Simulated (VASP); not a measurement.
Set up this calculation in VASP 6.6.1, as the native input.

```
Task                   : electric field gradients
Functional             : PBE
Potentials or basis    : VASP PAW PBE potentials, release 64 (Ba_sv, Te)
Cutoff                 : 520 eV
k mesh                 : 14 × 14 × 14
Occupations            : fermi-dirac, width 0.05 eV
Spin                   : no spin polarisation
Dipole correction      : no
Further INCAR settings : ALGO = Normal; EDIFF = 1e-08; NBANDS = 15
```

The structure of BaTe lies in POSCAR:

```
BaTe
1.0
    0.0000000000      3.4100000000      3.4100000000
    3.4100000000      0.0000000000      3.4100000000
    3.4100000000      3.4100000000      0.0000000000
Ba Te
1 1
Direct
    0.0000000000      0.0000000000      0.0000000000
    0.5000000000      0.5000000000      0.5000000000
```

These files were run (other wordings do the same):

INCAR

```
ALGO     = Normal         # electronic algorithm
EDIFF    = 1E-8           # SCF threshold, eV
ENCUT    = 520            # plane-wave cutoff, eV
GGA      = PE             # functional
ISIF     = 2              # what is computed and relaxed
ISMEAR   = -1             # smearing method
LASPH    = True           # aspherical terms in the spheres
LCHARG   = False          # write CHGCAR
LEFG     = True         
LREAL    = False          # projectors in reciprocal space
LWAVE    = False          # write WAVECAR
NBANDS   = 15             # bands
NELM     = 100            # most SCF steps
PREC     = Accurate       # precision mode
SIGMA    = 0.05           # smearing width, eV
```

KPOINTS

```
k-points
0
Gamma
  14 14 14
```

Potentials or basis: VASP PAW PBE potentials, release 64 (Ba_sv, Te).

Launch:

```console
$ cat potpaw_PBE.64/Ba_sv/POTCAR potpaw_PBE.64/Te/POTCAR > POTCAR
$ mpirun -np 1 vasp_std > vasp.out
```

It gave:

The pressure is 4.2 GPa. The band gap on the k mesh is 1.33 eV (least direct gap 1.71 eV) and the largest electric field gradient by atom is under 0.05 V/Å² on every atom.

Caveat: the cell stands under pressure; spin-orbit coupling is left out, which moves the levels of the heavy elements.

It took 62 s on 1 thread of AMD EPYC 9R45 96-Core Processor (Zen 5) (shared host), peak memory 0.27 GiB.
